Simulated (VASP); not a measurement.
A run of VASP 6.6.1:

Contents of POSCAR:

```
CdF2
1.0
    0.0000000000      2.6131800000      2.6535900000
    2.6131800000      0.0000000000      2.6535900000
    2.6131800000      2.6131800000      0.0000000000
Cd F
1 2
Direct
    0.0000000000      0.0000000000      0.0000000000
    0.2500000000      0.2500000000      0.2500000000
    0.7500000000      0.7500000000      0.7500000000
```

The input INCAR.step1:

```
SYSTEM = CdF2
PREC = Accurate
ENCUT = 770
ISMEAR = 0
SIGMA = 0.05
LREAL = .FALSE.
LASPH = .TRUE.
NELM = 120
NBANDS = 24
GGA = PE
ALGO = Normal
EDIFF = 1E-5
LWAVE = .TRUE.
LCHARG = .FALSE.
GGA_COMPAT = .FALSE.
```

The input INCAR.step2:

```
SYSTEM = CdF2
PREC = Accurate
ENCUT = 770
EDIFF = 1E-6
ISMEAR = 0
SIGMA = 0.05
LREAL = .FALSE.
LASPH = .TRUE.
NELM = 120
ALGO = Normal
ISIF = 2
LWAVE = .FALSE.
LCHARG = .FALSE.
METAGGA = R2SCAN
LMIXTAU = .TRUE.
NBANDS = 24
ISTART = 1
GGA_COMPAT = .FALSE.
```

Contents of KPOINTS:

```
Automatic mesh
0
G
  8 8 8
  0 0 0
```

Potentials or basis: VASP PAW PBE potentials, release 64 (Cd_sv_GW, F).

Launch:

```bash
$ cat potpaw_PBE.64/Cd_sv_GW/POTCAR potpaw_PBE.64/F/POTCAR > POTCAR
$ cp INCAR.step1 INCAR
$ mpirun -np 1 vasp_std > vasp.out
$ cp INCAR.step2 INCAR
$ mpirun -np 1 vasp_std > vasp.out
```

Hardware: 1 thread of Intel(R) Xeon(R) 6975P-C (Granite Rapids), with other jobs on the host.

Q: How long does it take, and how much memory?

A: Wall time 3.2 min on 1 thread of Intel(R) Xeon(R) 6975P-C (Granite Rapids), on a shared host, peak memory 0.29 GiB. Counts: k points 59.
